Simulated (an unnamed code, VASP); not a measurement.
# In2O3: VASP beside the unnamed code

File INCAR:

```
  PREC = Accurate
  ENCUT = 520
  EDIFF = 1E-7
  ISMEAR = 0
  SIGMA = 0.01
  LREAL = F
  LASPH = T
  NELM = 100
  ALGO = Normal
  ISIF = 2
  LWAVE = F
  LCHARG = F
  GGA = PE
  NBANDS = 30
```

KPOINTS

```
regular mesh
0
Gamma
  9 9 4
```

POSCAR

```
In2O3
1.0
    3.4342580702      0.0000000000      0.0000000000
   -1.7171290351      2.9741547320      0.0000000000
    0.0000000000      0.0000000000      6.3642956053
In O
2 3
Direct
    0.3333333333      0.6666666667      0.2315476735
    0.6666666667      0.3333333333      0.7684523265
    0.0000000000      0.0000000000      0.0000000000
    0.3333333333      0.6666666667      0.6577844869
    0.6666666667      0.3333333333      0.3422155131
```

Input for the unnamed code:

```yaml
crystal:
  lattice:
    - [3.4342580702, 0.0, 0.0]
    - [-1.7171290351, 2.974154732, 0.0]
    - [0.0, 0.0, 6.3642956053]
  atoms:
    - { symbol: In, position: [0.3333333333, 0.6666666667, 0.2315476735] }
    - { symbol: In, position: [0.6666666667, 0.3333333333, 0.7684523265] }
    - { symbol: O, position: [0.0, 0.0, 0.0] }
    - { symbol: O, position: [0.3333333333, 0.6666666667, 0.6577844869] }
    - { symbol: O, position: [0.6666666667, 0.3333333333, 0.3422155131] }
kpoints:
  mp_grid: { grid: [9, 9, 4] }
hamiltonian:
  xc: pbe
scf:
  occupations: { method: fixed }
  n_extra_bands: 5
output:
  forces: true
  stress: true
  eigenvalues: true
```

Alike in both runs: task single point; functional PBE; k mesh 9 × 9 × 4; no spin polarisation.

|  | VASP | unnamed code |
| --- | --- | --- |
| version | VASP 6.6.1 | unnamed code |
| potentials or method | VASP PAW PBE potentials, release 64 (In_d, O) | plane waves, PAW |
| plane-wave cutoff (eV) | 520 | 420 |
| occupations | gaussian, width 0.01 eV | fixed |
| valence electrons in the cell | 44 | 44 |

VASP gave:

| Quantity | Value |
| --- | --- |
| gap on the k mesh at the Fermi level (eV) | 0.56 |
| pressure (GPa) | 0.5 |
| traceless stress, the component that is largest in VASP (GPa) | -0.30 |
| rms of the force components (eV/Å) | 0.008 |

Question: Estimate the unnamed code's values.

Answer: gap on the k mesh at the Fermi level (eV): 0.58; pressure (GPa): 0.0; traceless stress, the component that is largest in VASP (GPa): 0.03; rms of the force components (eV/Å): 0.000.

Atom by atom the forces differ by 0.008 eV/Å (rms over components).

How long it took:

|  | VASP | unnamed code |
| --- | --- | --- |
| wall time | not given | 2.4 s |
| run on | 1 core | 2 threads |
| processor | Intel Xeon Platinum 8488C (Sapphire Rapids) | Arm Neoverse V1 |
| launch command | `mpirun -np 1 vasp_std > vasp.out` | `dft run input.yaml --threads 2 --pin off --max-ram 3686MiB --backend cpu --events-out ev --progress --plain --runs-dir out` |

Each run was timed once on a shared host, so it is rough. A run may also have computed things that aren't shown. The unnamed code was a development build. These times show the scale of the cost.
